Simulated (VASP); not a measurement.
# HfSi3W (R-3c) in VASP: single point with PBE

Aim: the single point of HfSi3W with PBE.

All numbers are computed with VASP 6.6.1; they aren't measurements. Logs are shortened: lines on timing, memory, paths and dates and some standing lists are left out, and cuts for length are marked.

**1. The cell of the first run**

It takes space group R-3c (No. 167, trigonal). Conventional cell: a = 7.275 Å, b = 7.275 Å, c = 11.974 Å, α = 90.00°, β = 90.00°, γ = 120.00°. Within 3.7 Å of Hf (site symmetry 32) lie 9 Si at 2.80 to 3.02 Å and 2 W at 2.99 Å. Si (site symmetry 2) has 2 W at 2.47 Å and 3 Hf at 2.80 to 3.02 Å and 4 Si at 3.02 Å within 3.3 Å. Within 3.3 Å of W (site symmetry -3) lie 6 Si at 2.47 Å and 2 Hf at 2.99 Å.

The cell was generated, and may not be a known phase.

**2. Single point, PBE**

INCAR reads:

```
SYSTEM = HfSi3W
  PREC = Accurate
  ENCUT = 500
  EDIFF = 1E-6
  ISMEAR = 0
  SIGMA = 0.2
  LREAL = .FALSE.
  LASPH = .TRUE.
  NELM = 120
  ALGO = Normal
  ISIF = 2
  LWAVE = .FALSE.
  LCHARG = .FALSE.
  GGA = PE
  NBANDS = 47
  GGA_COMPAT = .FALSE.
```

KPOINTS reads:

```
Automatic mesh
0
G
  4 4 4
  0 0 0
```

POSCAR reads:

```
HfSi3W
1.0
    3.6375071835      2.1001157516      3.9914387028
   -3.6375071835      2.1001157516      3.9914387028
    0.0000000000     -4.2002315032      3.9914387028
Hf Si W
2 6 2
Direct
    0.2500000000      0.2500000000      0.2500000000
    0.7500000000      0.7500000000      0.7500000000
    0.8651339873      0.6348660127      0.2500000000
    0.2500000000      0.8651339873      0.6348660127
    0.6348660127      0.2500000000      0.8651339873
    0.1348660127      0.3651339873      0.7500000000
    0.7500000000      0.1348660127      0.3651339873
    0.3651339873      0.7500000000      0.1348660127
    0.0000000000      0.0000000000      0.0000000000
    0.5000000000      0.5000000000      0.5000000000
```

Potentials or basis: VASP PAW PBE potentials, release 64 (Hf_pv, Si, W_sv).

On the command line:

```
cat potpaw_PBE.64/Hf_pv/POTCAR potpaw_PBE.64/Si/POTCAR potpaw_PBE.64/W_sv/POTCAR > POTCAR
mpirun -np 1 vasp_std > vasp.out
```

OUTCAR:

```text
SYSTEM = HfSi3W
   PREC = Accurate
   ENCUT = 500
   EDIFF = 1E-6
   ISMEAR = 0
   LREAL = .FALSE.
   LASPH = .TRUE.
   NELM = 120
   ISIF = 2
   GGA = PE

 ion  position               nearest neighbor table
   1  0.250  0.250  0.250-   3 2.80   4 2.80   5 2.80   9 2.99  10 2.99   7 3.02   8 3.02   8 3.02
                             7 3.02   6 3.02   6 3.02
   2  0.750  0.750  0.750-   6 2.80   7 2.80   8 2.80   9 2.99  10 2.99   5 3.02   4 3.02   5 3.02
                             4 3.02   3 3.02   3 3.02
   3  0.865  0.635  0.250-   9 2.47  10 2.47   1 2.80   7 3.02   8 3.02   7 3.02   8 3.02   2 3.02
                             2 3.02
   4  0.250  0.865  0.635-  10 2.47   9 2.47   1 2.80   2 3.02   6 3.02   6 3.02   2 3.02   8 3.02
                             8 3.02
   5  0.635  0.250  0.865-   9 2.47  10 2.47   1 2.80   2 3.02   6 3.02   2 3.02   6 3.02   7 3.02
                             7 3.02
   6  0.135  0.365  0.750-   9 2.47  10 2.47   2 2.80   5 3.02   4 3.02   4 3.02   5 3.02   1 3.02
                             1 3.02
   7  0.750  0.135  0.365-  10 2.47   9 2.47   2 2.80   3 3.02   1 3.02   1 3.02   3 3.02   5 3.02
                             5 3.02
   8  0.365  0.750  0.135-   9 2.47  10 2.47   2 2.80   1 3.02   3 3.02   1 3.02   3 3.02   4 3.02
                             4 3.02
   9  0.000  0.000  0.000-   5 2.47   8 2.47   7 2.47   4 2.47   3 2.47   6 2.47   1 2.99   2 2.99

  10  0.500  0.500  0.500-   4 2.47   7 2.47   5 2.47   8 2.47   3 2.47   6 2.47   1 2.99   2 2.99

  LATTYP: Found a trigonal (rhomboedric) cell.
 ALAT       =     5.7942667869
 COS(alpha) =     0.2117921793

  Lattice vectors:

 A1 = (   3.6375071835,   2.1001157516,   3.9914387028)
 A2 = (  -3.6375071835,   2.1001157516,   3.9914387028)
 A3 = (   0.0000000000,  -4.2002315032,   3.9914387028)

Analysis of symmetry for initial positions (statically):
=====================================================================
 Subroutine PRICEL returns:
 Original cell was already a primitive cell.

 Routine SETGRP: Setting up the symmetry group for a
 trigonal (rhombohedral) supercell.

 Subroutine GETGRP returns: Found 12 space group operations
 (whereof  6 operations were pure point group operations)
 out of a pool of 12 trial point group operations.

The static configuration has the point symmetry S_6 .
 The point group associated with its full space group is D_3d.

Analysis of symmetry for dynamics (positions and initial velocities):
=====================================================================
 Subroutine PRICEL returns:
 Original cell was already a primitive cell.

 Routine SETGRP: Setting up the symmetry group for a
 trigonal (rhombohedral) supercell.

 Subroutine GETGRP returns: Found 12 space group operations
 (whereof  6 operations were pure point group operations)
 out of a pool of 12 trial point group operations.

The dynamic configuration has the point symmetry S_6 .
 The point group associated with its full space group is D_3d.

 Subroutine INISYM returns: Found 12 space group operations
 (whereof  6 operations are pure point group operations),
 and found     1 'primitive' translations

----------------------------------------------------------------------------------------

                                     Primitive cell

  volume of cell :     182.9481

  direct lattice vectors                    reciprocal lattice vectors
     3.637507183  2.100115752  3.991438703     0.137456773  0.079360705  0.083512076
    -3.637507183  2.100115752  3.991438703    -0.137456773  0.079360705  0.083512076
     0.000000000 -4.200231503  3.991438703     0.000000000 -0.158721410  0.083512076

  length of vectors
     5.794266787  5.794266787  5.794266787     0.179350921  0.179350921  0.179350921

  position of ions in fractional coordinates (direct lattice)
     0.250000000  0.250000000  0.250000000
     0.750000000  0.750000000  0.750000000
     0.865133987  0.634866013  0.250000000
     0.250000000  0.865133987  0.634866013
     0.634866013  0.250000000  0.865133987
     0.134866013  0.365133987  0.750000000
     0.750000000  0.134866013  0.365133987
     0.365133987  0.750000000  0.134866013
     0.000000000  0.000000000  0.000000000
     0.500000000  0.500000000  0.500000000

  ion indices of the primitive-cell ions
   primitive index   ion index
                 1           1
                 2           2
                 3           3
                 4           4
                 5           5
                 6           6
                 7           7
                 8           8
                 9           9
                10          10

----------------------------------------------------------------------------------------

 KPOINTS: Automatic mesh

Automatic generation of k-mesh.
 Grid dimensions read from file:
 generate k-points for:    4    4    4

 Generating k-lattice:

  Cartesian coordinates                     Fractional coordinates (reciprocal lattice)
     0.034364193  0.019840176  0.020878019     0.250000000  0.000000000  0.000000000
    -0.034364193  0.019840176  0.020878019     0.000000000  0.250000000  0.000000000
     0.000000000 -0.039680353  0.020878019     0.000000000  0.000000000  0.250000000

  Length of vectors
     0.044837730  0.044837730  0.044837730

  Shift w.r.t. Gamma in fractional coordinates (k-lattice)
     0.000000000  0.000000000  0.000000000

 Subroutine IBZKPT returns following result:
 ===========================================

 Found     13 irreducible k-points:

 Following reciprocal coordinates:
            Coordinates               Weight
  0.000000  0.000000  0.000000      1.000000
  0.250000 -0.000000 -0.000000      6.000000
  0.500000 -0.000000 -0.000000      3.000000
  0.250000  0.250000 -0.000000      6.000000
  0.500000  0.250000  0.000000     12.000000
 -0.250000  0.250000  0.000000      6.000000
  0.500000  0.500000 -0.000000      3.000000
  0.250000  0.250000  0.250000      2.000000
  0.500000  0.250000  0.250000      6.000000
 -0.250000  0.250000  0.250000      6.000000
  0.500000  0.500000  0.250000      6.000000
 -0.250000  0.500000  0.250000      6.000000
  0.500000  0.500000  0.500000      1.000000
   k-points           NKPTS =     13   k-points in BZ     NKDIM =     13   number of bands    NBANDS=     47
   number of dos      NEDOS =    301   number of ions     NIONS =     10
   total plane-waves  NPLWV =  74088
   dimension x,y,z NGX =    42 NGY =   42 NGZ =   42
   dimension x,y,z NGXF=    84 NGYF=   84 NGZF=   84
   ions per type =               2   6   2
   NGX,Y,Z   is equivalent  to a cutoff of  12.05, 12.05, 12.05 a.u.
   NGXF,Y,Z  is equivalent  to a cutoff of  24.10, 24.10, 24.10 a.u.
 SYSTEM =  HfSi3W
   PREC   = accura    normal or accurate (medium, high low for compatibility)
   ISTART =      0    job   : 0-new  1-cont  2-samecut
   ICHARG =      2    charge: 1-file 2-atom 10-const
   ISPIN  =      1    spin polarized calculation?
   LNONCOLLINEAR =      F non collinear calculations
   LSORBIT =      F    spin-orbit coupling
   LASPH  =      T    aspherical Exc in radial PAW
   ENCUT  =  500.0 eV  36.75 Ry    6.06 a.u.  10.56 10.56 10.56*2*pi/ulx,y,z
   NELM   =    120;   NELMIN=  2; NELMDL= -5     # of ELM steps
   EDIFF  = 0.1E-05   stopping-criterion for ELM
   LREAL  =      F    real-space projection
   EDIFFG = 0.1E-04   stopping-criterion for IOM
   NSW    =      0    number of steps for IOM
   IBRION =     -1    ionic relax: 0-MD 1-quasi-New 2-CG
   NFREE  =      0    steps in history (QN), initial steepest desc. (CG)
   ISIF   =      2    stress and relaxation
   ISYM   =      2    0-nonsym 1-usesym 2-fastsym
   POTIM  = 0.5000    time-step for ionic-motion
   TEBEG  =    0.0;   TEEND  =   0.0 temperature during run
   PSTRESS=    0.0 pullay stress
   NELECT =      72.0000    total number of electrons
   NUPDOWN=      -1.0000    fix difference up-down
   EMIN   =  10.00;   EMAX   =-10.00  energy-range for DOS
   EFERMI =   0.00;   METHOD = LEGACY
   ISMEAR =     0;   SIGMA  =   0.20  broadening in eV -4-tet -1-fermi 0-gaus
   EFERMI_NEDOS =   21; number of points for ismear=-14 and -15
   IALGO  =     38    algorithm
   IMIX   =      4    mixing-type and parameters
     AMIX     =   0.40;   BMIX     =  1.00
     AMIX_MAG =   1.60;   BMIX_MAG =  1.00
  volume/ion in A,a.u.               =      18.29       123.46
  Fermi-wavevector in a.u.,A,eV,Ry     =   1.199710  2.267124 19.582931  1.439305
  Thomas-Fermi vector in A             =   2.335566
   LORBIT       =      0    0 simple, 1 ext, 2 COOP (PROOUT), +10 PAW based schemes
   GGA     = PE    functional components
   LHFCALC =     F    Hartree Fock is set to
   AEXX    =    0.0000 exact exchange contribution
   IVDW    =     0    specifies the selected vdW correction
   LEPSILON=     F    determine dielectric tensor
   LRPA    =     F    only Hartree local field effects (RPA)
 non-spin polarized calculation
 Gauss-broadening in eV      SIGMA  =   0.20
  energy-cutoff  :      500.00
  volume of cell :      182.95
 maximum number of plane-waves:      4677
   NGX = 21   NGY = 21   NGZ = 21

 number of electron      71.9999981 magnetization

 Free energy of the ion-electron system (eV)
  ---------------------------------------------------
  ext. energy  EPLUGINS =         0.00000000
  ---------------------------------------------------
  free energy    TOTEN  =       -75.24219569 eV

  energy without entropy =      -75.03170599  energy(sigma->0) =      -75.13695084

 E-fermi :   7.3352     XC(G=0): -11.0474

 val. band max:        7.3346724404   @ k =   0.5000   0.5000  -0.0000
 cond. band min:       7.3586813895   @ k =   0.0000   0.0000   0.0000
 fundamental gap:      0.0240089491
 Fermi energy:         7.3352088763

 k-point     1 :       0.0000    0.0000    0.0000
  band No.  band energies     occupation
      1     -66.1797      2.00000
      2     -66.1795      2.00000
      3     -30.5422      2.00000
      4     -30.5422      2.00000
      5     -30.5375      2.00000
      6     -30.5375      2.00000
[... 39 lines left out ...]
     46       9.7107      0.00000
     47      10.1978      0.00000

 k-point     2 :       0.2500   -0.0000   -0.0000
  band No.  band energies     occupation
      1     -66.1796      2.00000
      2     -66.1796      2.00000
      3     -30.5416      2.00000
      4     -30.5415      2.00000
      5     -30.5382      2.00000
      6     -30.5382      2.00000
[... 39 lines left out ...]
     46       9.8532      0.00000
     47      10.2249      0.00000

 k-point     3 :       0.5000   -0.0000   -0.0000
  band No.  band energies     occupation
      1     -66.1796      2.00000
      2     -66.1796      2.00000
      3     -30.5399      2.00000
      4     -30.5399      2.00000
      5     -30.5399      2.00000
      6     -30.5399      2.00000
[... 39 lines left out ...]
     46      10.2173      0.00000
     47      10.5169      0.00000

 k-point     4 :       0.2500    0.2500   -0.0000
  band No.  band energies     occupation
      1     -66.1796      2.00000
      2     -66.1795      2.00000
      3     -30.5425      2.00000
      4     -30.5405      2.00000
      5     -30.5392      2.00000
      6     -30.5373      2.00000
[... 389 lines left out ...]
     46       9.9788      0.00000
     47      10.2398      0.00000

 k-point    12 :      -0.2500    0.5000    0.2500
  band No.  band energies     occupation
      1     -66.1796      2.00000
      2     -66.1796      2.00000
      3     -30.5416      2.00000
      4     -30.5416      2.00000
      5     -30.5382      2.00000
      6     -30.5382      2.00000
[... 39 lines left out ...]
     46       9.5998      0.00000
     47      10.9375      0.00000

 k-point    13 :       0.5000    0.5000    0.5000
  band No.  band energies     occupation
      1     -66.1796      2.00000
      2     -66.1796      2.00000
      3     -30.5399      2.00000
      4     -30.5399      2.00000
      5     -30.5399      2.00000
      6     -30.5399      2.00000
[... 39 lines left out ...]
     46       9.9233      0.00000
     47       9.9233      0.00000

------------------------ aborting loop because EDIFF is reached ----------------------------------------

  FORCE on cell =-STRESS in cart. coord.  units (eV):
  Direction    XX          YY          ZZ          XY          YZ          ZX
  --------------------------------------------------------------------------------------
  -------------------------------------------------------------------------------------
  Total        0.6903520      0.6903520     -0.3589161     -0.0000000      0.0000000     -0.0000000
  in kB        6.0457943      6.0457943     -3.1432268     -0.0000000      0.0000000     -0.0000000
  external PRESSURE =       2.9827873 kB  Pullay stress =       0.0000000 kB

 VOLUME and BASIS-vectors are now :
 -----------------------------------------------------------------------------
  energy-cutoff  :      500.00
  volume of cell :      182.95
      direct lattice vectors                 reciprocal lattice vectors
     3.637507183  2.100115752  3.991438703     0.137456773  0.079360705  0.083512076
    -3.637507183  2.100115752  3.991438703    -0.137456773  0.079360705  0.083512076
     0.000000000 -4.200231503  3.991438703     0.000000000 -0.158721410  0.083512076

 POSITION                                       TOTAL-FORCE (eV/Angst)
 -----------------------------------------------------------------------------------
      0.00000      0.00000      2.99358        -0.000000      0.000000     -0.000000
      0.00000      0.00000      8.98074        -0.000000     -0.000000     -0.000000
      0.83760      2.10012      6.98502        -0.027214      0.000000      0.000000
     -2.23755     -0.32467      6.98502         0.013607     -0.023568     -0.000000
      1.39995     -1.77544      6.98502         0.013607      0.023568     -0.000000
     -0.83760     -2.10012      4.98930         0.027214      0.000000      0.000000
      2.23755      0.32467      4.98930        -0.013607      0.023568     -0.000000
     -1.39995      1.77544      4.98930        -0.013607     -0.023568     -0.000000
      0.00000      0.00000      0.00000        -0.000000     -0.000000     -0.000000
      0.00000      0.00000      5.98716         0.000000      0.000000     -0.000000
 -----------------------------------------------------------------------------------
    total drift:                                0.000000      0.000000     -0.000000

  FREE ENERGIE OF THE ION-ELECTRON SYSTEM (eV)
  ---------------------------------------------------
  free  energy   TOTEN  =       -75.2421956857 eV

  energy  without entropy=      -75.0317059933  energy(sigma->0) =      -75.13695084
```

Wall time 2.7 min (1 thread of Intel Xeon 8481C, shared host); peak memory 0.31 GiB.

What came out:

```
Free energy            : -75.2422 eV
Pressure               : 0.3 GPa
Largest force          : 0.027 eV/Å
Band gap on the k mesh : zero (bands 36 and 37 overlap by 0.43 eV)
```

Forces on the atoms (eV/Å):
```
Hf   0.000  0.000  0.000
Hf   0.000  0.000  0.000
Si  -0.027  0.000  0.000
Si   0.014 -0.024  0.000
Si   0.014  0.024  0.000
Si   0.027  0.000  0.000
Si  -0.014  0.024  0.000
Si  -0.014 -0.024  0.000
W    0.000  0.000  0.000
W    0.000  0.000  0.000
```

Caveat: spin-orbit coupling is left out, which moves the levels of the heavy elements.

The gap in the log of VASP goes by the Fermi energy; the results here count the filled bands.